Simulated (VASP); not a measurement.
# BN (P-1) in VASP: further runs, part 2 of 2

VASP 6.6.1. The steps go on from the part before.

### 3 Electric field gradients, PBEsol (equal xy, yz and zx shear strains of +2 %)

INCAR

```
SYSTEM = BN
ALGO = Normal ; EDIFF = 1E-8
ENCUT = 520 ; GGA = PS
ISIF = 2 ; ISMEAR = -1
LASPH = .True. ; LCHARG = .False.
LEFG = .True. ; LREAL = .False.
LWAVE = .False. ; NBANDS = 16
NELM = 60 ; PREC = Accurate
SIGMA = 0.02
```

KPOINTS

```
k-points
0
Gamma
  11 11 4
  0 0 0
```

POSCAR

```
BN
1.0
    2.5039917043      0.0250399170      0.0250399170
   -1.2303106479      2.1560004683      0.0091652458
    0.0666120000      0.0666120000      6.6612000000
B N
2 2
Direct
    0.3333333333      0.6666666667      0.2500000000
    0.6666666667      0.3333333333      0.7500000000
    0.3333333333      0.6666666667      0.7500000000
    0.6666666667      0.3333333333      0.2500000000
```

Potentials or basis: VASP PAW PBE potentials, release 64 (B, N).

Launch:

```bash
$ cat potpaw_PBE.64/B/POTCAR potpaw_PBE.64/N/POTCAR > POTCAR
$ mpirun -np 1 vasp_std > vasp.out
```

OUTCAR:

```text
SYSTEM = BN
   EDIFF = 1E-8
   ENCUT = 520
   GGA = PS
   ISIF = 2
   ISMEAR = -1
   LASPH = .True.
   LREAL = .False.
   NELM = 60
   PREC = Accurate

 ion  position               nearest neighbor table
   1  0.333  0.667  0.250-   4 1.43   4 1.45   4 1.46
   2  0.667  0.333  0.750-   3 1.43   3 1.45   3 1.46
   3  0.333  0.667  0.750-   2 1.43   2 1.45   2 1.46
   4  0.667  0.333  0.250-   1 1.43   1 1.45   1 1.46

  LATTYP: Found a triclinic cell.
 ALAT       =     2.5042420910
 B/A-ratio  =     0.9912599912
 C/A-ratio  =     3.1426218773
 COS(alpha) =     0.0006946944
 COS(beta)  =     0.4658351233
 COS(gamma) =     0.4868514561

  Lattice vectors:

 A1 = (   2.5039917043,   0.0250399170,   0.0250399170)
 A2 = (   1.2303106479,  -2.1560004683,  -0.0091652458)
 A3 = (   3.7110607607,   2.1394683023,  -6.6019549202)

Analysis of symmetry for initial positions (statically):
=====================================================================
 Subroutine PRICEL returns:
 Original cell was already a primitive cell.

 Routine SETGRP: Setting up the symmetry group for a
 triclinic supercell.

 Subroutine GETGRP returns: Found  2 space group operations
 (whereof  2 operations were pure point group operations)
 out of a pool of  2 trial point group operations.

The static configuration has the point symmetry S_2 .

Analysis of symmetry for dynamics (positions and initial velocities):
=====================================================================
 Subroutine PRICEL returns:
 Original cell was already a primitive cell.

 Routine SETGRP: Setting up the symmetry group for a
[... 606 lines left out ...]
      4      -5.1899      2.00000
      5      -2.9319      2.00000
      6      -2.8647      2.00000
[... 8 lines left out ...]
     15      16.4519      0.00000
     16      18.5748      0.00000

 [... further k-points ...]
[... 5 lines left out ...]
  --------------------------------------------------------------------------------------
  -------------------------------------------------------------------------------------
  Total        0.2006194      0.1970575      0.1608565     -1.6922132     -0.0356814     -0.0357436
  in kB        8.8892302      8.7314054      7.1273779    -74.9801379     -1.5810031     -1.5837598
  external PRESSURE =       8.2493378 kB  Pullay stress =       0.0000000 kB

 VOLUME and BASIS-vectors are now :
 -----------------------------------------------------------------------------
  energy-cutoff  :      520.00
  volume of cell :       36.16
      direct lattice vectors                 reciprocal lattice vectors
     2.503991704  0.025039917  0.025039917     0.397158100  0.226662759 -0.006238209
    -1.230310648  2.156000468  0.009165246    -0.004566686  0.461235249 -0.004566686
     0.066612000  0.066612000  6.661200000    -0.001486662 -0.001486662  0.150152834

 POSITION                                       TOTAL-FORCE (eV/Angst)
 -----------------------------------------------------------------------------------
      0.03111      1.46233      1.67976        -0.262198      0.012551     -0.002860
      1.30918      0.78532      5.01565         0.262198     -0.012551      0.002860
      0.06442      1.49564      5.01036        -0.264754      0.012648     -0.002306
      1.27588      0.75201      1.68505         0.264754     -0.012648      0.002306
 -----------------------------------------------------------------------------------
    total drift:                                0.000000     -0.000000     -0.000000

  FREE ENERGIE OF THE ION-ELECTRON SYSTEM (eV)
  ---------------------------------------------------
  free  energy   TOTEN  =       -36.5485115669 eV

  energy  without entropy=      -36.5485115669  energy(sigma->0) =      -36.54851157

 Electric field gradients (V/A^2)
---------------------------------------------------------------------
 ion       V_xx      V_yy      V_zz      V_xy      V_xz      V_yz
---------------------------------------------------------------------
   1     -17.331   -17.305    34.636     0.873    -0.508    -0.507
   2     -17.331   -17.305    34.636     0.873    -0.508    -0.507
   3      -2.076    -2.115     4.191     3.695     0.053     0.053
   4      -2.076    -2.115     4.191     3.695     0.053     0.053
---------------------------------------------------------------------

 Electric field gradients after diagonalization (V/A^2)
 (convention: |V_zz| > |V_xx| > |V_yy|)
----------------------------------------------------------------------
 ion       V_xx      V_yy      V_zz     asymmetry (V_yy - V_xx)/ V_zz
----------------------------------------------------------------------
   1     -18.191   -16.455    34.646       0.050
   2     -18.191   -16.455    34.646       0.050
   3       4.194     1.598    -5.791       0.448
   4       4.194     1.598    -5.791       0.448
----------------------------------------------------------------------

           NMR quadrupolar parameters

 Cq : quadrupolar parameter    Cq=e*Q*V_zz/h
 eta: asymmetry parameters     (V_yy - V_xx)/ V_zz
 Q  : nuclear electric quadrupole moment in mb (millibarn)
----------------------------------------------------------------------
 ion       Cq(MHz)       eta       Q (mb)
----------------------------------------------------------------------
   1       0.084       0.050       1.000
   2       0.084       0.050       1.000
   3      -0.014       0.448       1.000
   4      -0.014       0.448       1.000
----------------------------------------------------------------------
```

OSZICAR:

```text
N       E                     dE             d eps       ncg     rms          rms(c)
DAV:   1     0.483811944222E+02    0.48381E+02   -0.79726E+03  7784   0.923E+02
DAV:   2    -0.367461847273E+02   -0.85127E+02   -0.76874E+02 10720   0.220E+02
DAV:   3    -0.399672268389E+02   -0.32210E+01   -0.32083E+01 10160   0.428E+01
DAV:   4    -0.399875161176E+02   -0.20289E-01   -0.20285E-01  9720   0.376E+00
DAV:   5    -0.399877023933E+02   -0.18628E-03   -0.18627E-03 10176   0.346E-01    0.110E+01
DAV:   6    -0.369246600762E+02    0.30630E+01   -0.48218E+00 10368   0.168E+01    0.503E+00
DAV:   7    -0.366348845614E+02    0.28978E+00   -0.53784E-01 10856   0.531E+00    0.310E+00
DAV:   8    -0.365525274861E+02    0.82357E-01   -0.21701E-01 10504   0.312E+00    0.467E-01
DAV:   9    -0.365478248282E+02    0.47027E-02   -0.14697E-02  8712   0.977E-01    0.180E-01
DAV:  10    -0.365484256536E+02   -0.60083E-03   -0.10312E-03  9776   0.247E-01    0.303E-02
DAV:  11    -0.365484978708E+02   -0.72217E-04   -0.54601E-05  9640   0.580E-02    0.196E-02
DAV:  12    -0.365485114288E+02   -0.13558E-04   -0.21390E-05  8720   0.305E-02    0.231E-03
DAV:  13    -0.365485115210E+02   -0.92287E-07   -0.49100E-07 10664   0.596E-03    0.851E-04
DAV:  14    -0.365485115631E+02   -0.42070E-07   -0.81204E-08  8592   0.196E-03    0.170E-04
DAV:  15    -0.365485115669E+02   -0.37849E-08   -0.13962E-09  8368   0.320E-04
   1 F= -.36548512E+02 E0= -.36548512E+02  d E =-.102107E-10
```

It took 72 s on 1 thread of Intel Xeon Platinum 8488C (Sapphire Rapids), shared host; peak memory 0.23 GiB.

What came out:

| Item | Value |
| --- | --- |
| Free energy | -36.5485 eV |
| Pressure | 0.8 GPa |
| Largest force | 0.265 eV/Å |
| Band gap on the k mesh | 4.15 eV (least direct gap 4.58 eV) |
| Largest electric field gradient by atom | B +34.6; N -5.8 V/Å² |

Forces in eV/Å, atoms in the order of the input:
```
B   -0.262  0.013 -0.003
B    0.262 -0.013  0.003
N   -0.265  0.013 -0.002
N    0.265 -0.013  0.002
```

Levels at points of the mesh, in eV from the valence-band top:
```tsv
k point	band 6	band 7	band 8	band 9	band 10	band 11
(0.00, 0.00, 0.00)	-1.36	-1.30	-1.26	4.99	10.10	11.15
(0.00, 0.00, 0.50)	-1.38	-1.28	-1.28	7.38	7.38	11.27
```

Electric field gradients, principal values (V/Å²):
```
atom    least   middle  greatest (by size)
 1 B  -16.455  -18.191              34.646
 2 B  -16.455  -18.191              34.646
 3 N    1.598    4.194              -5.791
 4 N    1.598    4.194              -5.791
```

Caveat: the cell differs from its parent crystal (equal xy, yz and zx shear strains of +2 %); without QUAD_EFG the Cq values of the log hold for a quadrupole moment of 1 mb, not for the nuclei; the PAW data sets were made with another functional, which shifts forces and pressure a little. A k mesh can miss the band edges.
